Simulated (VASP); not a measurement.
# Ni (Fm-3m) in VASP: a series of runs

Runs on Ni. Level: LDA. Tasks: single point.

Program: VASP 6.6.1. These are calculated values, not measurements. Logs are shortened: lines on timing, memory, paths and dates and some standing lists are left out, and cuts for length are marked.

## (1) The cell of the first run

The structure is cubic, space group Fm-3m (No. 225). Conventional cell: a = 3.545 Å, b = 3.545 Å, c = 3.545 Å, α = 90.00°, β = 90.00°, γ = 90.00°. Within 3.3 Å of Ni (site symmetry m-3m) lie 12 Ni at 2.51 Å.

## (2) Single point, LDA

The input, INCAR:

```
SYSTEM = Ni
PREC = Accurate
ENCUT = 600
EDIFF = 1E-6
ISMEAR = -1
SIGMA = 0.1
LREAL = .FALSE.
LASPH = .TRUE.
NELM = 120
ALGO = Normal
ISIF = 2
LWAVE = .FALSE.
LCHARG = .FALSE.
NBANDS = 11
GGA_COMPAT = .FALSE.
```

The input, KPOINTS:

```
Automatic mesh
0
G
  8 8 8
  0 0 0
```

The input, POSCAR:

```
Ni
1.0
    0.0000000000      1.7725500000      1.7725500000
    1.7725500000      0.0000000000      1.7725500000
    1.7725500000      1.7725500000      0.0000000000
Ni
1
Direct
    0.0000000000      0.0000000000      0.0000000000
```

Potentials or basis: VASP PAW LDA potentials, release 64 (Ni).

Launch:

```console
> cat potpaw_LDA.64/Ni/POTCAR > POTCAR
> mpirun -np 1 vasp_std > vasp.out
```

OUTCAR:

```text
SYSTEM = Ni
   PREC = Accurate
   ENCUT = 600
   EDIFF = 1E-6
   ISMEAR = -1
   LREAL = .FALSE.
   LASPH = .TRUE.
   NELM = 120
   ISIF = 2

 ion  position               nearest neighbor table
   1  0.000  0.000  0.000-

  LATTYP: Found a face centered cubic cell.
 ALAT       =     3.5451000000

  Lattice vectors:

 A1 = (   0.0000000000,   1.7725500000,   1.7725500000)
 A2 = (   1.7725500000,   0.0000000000,   1.7725500000)
 A3 = (   1.7725500000,   1.7725500000,   0.0000000000)

Analysis of symmetry for initial positions (statically):
=====================================================================
 Subroutine PRICEL returns:
 Original cell was already a primitive cell.

 Routine SETGRP: Setting up the symmetry group for a
 face centered cubic supercell.

 Subroutine GETGRP returns: Found 48 space group operations
 (whereof 48 operations were pure point group operations)
 out of a pool of 48 trial point group operations.

The static configuration has the point symmetry O_h .

Analysis of symmetry for dynamics (positions and initial velocities):
=====================================================================
 Subroutine PRICEL returns:
 Original cell was already a primitive cell.

 Routine SETGRP: Setting up the symmetry group for a
 face centered cubic supercell.

 Subroutine GETGRP returns: Found 48 space group operations
 (whereof 48 operations were pure point group operations)
 out of a pool of 48 trial point group operations.

The dynamic configuration has the point symmetry O_h .

 Subroutine INISYM returns: Found 48 space group operations
 (whereof 48 operations are pure point group operations),
 and found     1 'primitive' translations

----------------------------------------------------------------------------------------

                                     Primitive cell

  volume of cell :      11.1385

  direct lattice vectors                    reciprocal lattice vectors
     0.000000000  1.772550000  1.772550000    -0.282079490  0.282079490  0.282079490
     1.772550000  0.000000000  1.772550000     0.282079490 -0.282079490  0.282079490
     1.772550000  1.772550000  0.000000000     0.282079490  0.282079490 -0.282079490

  length of vectors
     2.506764250  2.506764250  2.506764250     0.488576008  0.488576008  0.488576008

  position of ions in fractional coordinates (direct lattice)
     0.000000000  0.000000000  0.000000000

  ion indices of the primitive-cell ions
   primitive index   ion index
                 1           1

[... 71 lines left out ...]
   EDIFF  = 0.1E-05   stopping-criterion for ELM
   LREAL  =      F    real-space projection
   EDIFFG = 0.1E-04   stopping-criterion for IOM
   NSW    =      0    number of steps for IOM
   IBRION =     -1    ionic relax: 0-MD 1-quasi-New 2-CG
   NFREE  =      0    steps in history (QN), initial steepest desc. (CG)
   ISIF   =      2    stress and relaxation
   ISYM   =      2    0-nonsym 1-usesym 2-fastsym
   POTIM  = 0.5000    time-step for ionic-motion
   TEBEG  =    0.0;   TEEND  =   0.0 temperature during run
   PSTRESS=    0.0 pullay stress
   NELECT =      10.0000    total number of electrons
   NUPDOWN=      -1.0000    fix difference up-down
   EMIN   =  10.00;   EMAX   =-10.00  energy-range for DOS
   EFERMI =   0.00;   METHOD = LEGACY
   ISMEAR =    -1;   SIGMA  =   0.10  broadening in eV -4-tet -1-fermi 0-gaus
   EFERMI_NEDOS =   21; number of points for ismear=-14 and -15
   IALGO  =     38    algorithm
   IMIX   =      4    mixing-type and parameters
     AMIX     =   0.40;   BMIX     =  1.00
     AMIX_MAG =   1.60;   BMIX_MAG =  1.00
  volume/ion in A,a.u.               =      11.14        75.17
  Fermi-wavevector in a.u.,A,eV,Ry     =   1.579306  2.984456 33.935761  2.494208
  Thomas-Fermi vector in A             =   2.679705
   LORBIT       =      0    0 simple, 1 ext, 2 COOP (PROOUT), +10 PAW based schemes
   GGA     = CA    functional components
   LHFCALC =     F    Hartree Fock is set to
   AEXX    =    0.0000 exact exchange contribution
   IVDW    =     0    specifies the selected vdW correction
   LEPSILON=     F    determine dielectric tensor
   LRPA    =     F    only Hartree local field effects (RPA)
 non-spin polarized calculation
  energy-cutoff  :      600.00
  volume of cell :       11.14
 maximum number of plane-waves:       388
   NGX =  9   NGY =  9   NGZ =  9

 number of electron      10.0000009 magnetization

 Free energy of the ion-electron system (eV)
  ---------------------------------------------------
  ext. energy  EPLUGINS =         0.00000000
  ---------------------------------------------------
  free energy    TOTEN  =        -6.48965018 eV

  energy without entropy =       -6.38652289  energy(sigma->0) =       -6.43808654

 E-fermi :   8.5514     XC(G=0): -13.4738

 val. band max:        8.5342772119   @ k =  -0.3750   0.3750   0.1250
 cond. band min:       8.5681972810   @ k =   0.5000   0.2500   0.0000
 fundamental gap:      0.0339200692
 Fermi energy:         8.5514433782

 k-point     1 :       0.0000    0.0000    0.0000
  band No.  band energies     occupation
      1      -0.1074      2.00000
      2       6.7247      2.00000
      3       6.7247      2.00000
      4       6.7247      2.00000
      5       7.8110      1.99878
      6       7.8110      1.99878
      7      32.2714      0.00000
      8      35.8698      0.00000
      9      35.8698      0.00000
     10      35.8698      0.00000
     11      38.8201      0.00000
[... 309 lines left out ...]
 k-point    24 :      -0.3750    0.2500    0.1250
  band No.  band energies     occupation
      1       5.1188      2.00000
      2       5.9442      2.00000
      3       6.5807      2.00000
      4       7.3012      1.99999
      5       8.4394      1.50820
      6      12.1860      0.00000
      7      14.8151      0.00000
      8      24.5758      0.00000
      9      25.2928      0.00000
     10      34.0697      0.00000
     11      38.1979      0.00000

 [... further k-points ...]
[... 5 lines left out ...]
  --------------------------------------------------------------------------------------
  -------------------------------------------------------------------------------------
  Total       -1.4140790     -1.4140790     -1.4140790     -0.0000000      0.0000000      0.0000000
  in kB     -203.4036590   -203.4036590   -203.4036590     -0.0000000      0.0000000      0.0000000
  external PRESSURE =    -203.4036590 kB  Pullay stress =       0.0000000 kB

 VOLUME and BASIS-vectors are now :
 -----------------------------------------------------------------------------
  energy-cutoff  :      600.00
  volume of cell :       11.14
      direct lattice vectors                 reciprocal lattice vectors
     0.000000000  1.772550000  1.772550000    -0.282079490  0.282079490  0.282079490
     1.772550000  0.000000000  1.772550000     0.282079490 -0.282079490  0.282079490
     1.772550000  1.772550000  0.000000000     0.282079490  0.282079490 -0.282079490

 POSITION                                       TOTAL-FORCE (eV/Angst)
 -----------------------------------------------------------------------------------
      0.00000      0.00000      0.00000         0.000000      0.000000     -0.000000
 -----------------------------------------------------------------------------------
    total drift:                                0.000000      0.000000      0.000000

  FREE ENERGIE OF THE ION-ELECTRON SYSTEM (eV)
  ---------------------------------------------------
  free  energy   TOTEN  =        -6.4896501806 eV

  energy  without entropy=       -6.3865228949  energy(sigma->0) =       -6.43808654
```

stdout:

```text
POSCAR found type information on POSCAR Ni
 POSCAR found :  1 types and       1 ions
 scaLAPACK will be used
 LDA part: xc-table for (Slater(with rela. corr.)+CA(PZ))
 , standard interpolation
 POSCAR, INCAR and KPOINTS ok, starting setup
 FFT: planning ... GRIDC
 FFT: planning ... GRID_SOFT
 FFT: planning ... GRID
 WAVECAR not read
 entering main loop
```

Wall time 5 s (1 thread of Intel Xeon Platinum 8488C (Sapphire Rapids), shared host); peak memory 0.12 GiB.

What came out:

| Quantity | Value |
| --- | --- |
| Free energy | -6.4897 eV |
| Pressure | -20.3 GPa |
| Band gap on the k mesh | zero (band 5 reaches 8.69 eV, above the bottom of band 6 at 7.77 eV) |

Caveat: the k points lie up to 0.38 Å⁻¹ apart; the run has no spin polarisation. Spin polarisation is off, so any magnetic state and its effect on volume and gap are missing.

(Continued in part 2 of 2.)
